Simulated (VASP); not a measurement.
PrCuAs2, 4 atoms in the cell. It takes space group P-3m1 (No. 164, trigonal). The conventional cell has a = 3.897 Å, b = 3.897 Å, c = 6.563 Å, α = 90.00°, β = 90.00°, γ = 120.00°. Pr (site symmetry -3m) has 6 As at 3.04 Å and 2 Cu at 3.28 Å and 6 Pr at 3.90 Å within 4.0 Å. Cu (site symmetry -3m) has 6 As at 2.57 Å and 2 Pr at 3.28 Å within 3.4 Å. Within 3.4 Å of As (site symmetry 3m) lie 3 Cu at 2.57 Å and 3 Pr at 3.04 Å and 3 As at 3.35 Å. The cell was generated, and may not be a known phase.

- Program: VASP 6.6.1
- Task: single point
- Functional: PBE
- Potentials or basis: VASP PAW PBE potentials, release 64 (Pr_3, Cu, As), 4f in core
- Cutoff: 600 eV
- k mesh: 12 × 12 × 8
- Occupations: gaussian, width 0.1 eV
- Spin: no spin polarisation
- Dipole correction: no
- Further INCAR settings: ALGO = Normal; EDIFF = 1e-06; NBANDS = 24

Potentials or basis: VASP PAW PBE potentials, release 64 (Pr_3, Cu, As), 4f in core.

Launch:

```bash
$ cat potpaw_PBE.64/Pr_3/POTCAR potpaw_PBE.64/Cu/POTCAR potpaw_PBE.64/As/POTCAR > POTCAR
$ mpirun -np 1 vasp_std > vasp.out
```

Hardware: 1 thread of Intel(R) Xeon(R) Platinum 8488C (Sapphire Rapids), with other jobs on the host.

How long does it take, and how much memory?

Wall time 3.7 min on 1 thread of Intel(R) Xeon(R) Platinum 8488C (Sapphire Rapids), on a shared host, peak memory 0.5 GiB. Counts: scf iterations 17, k points 131.
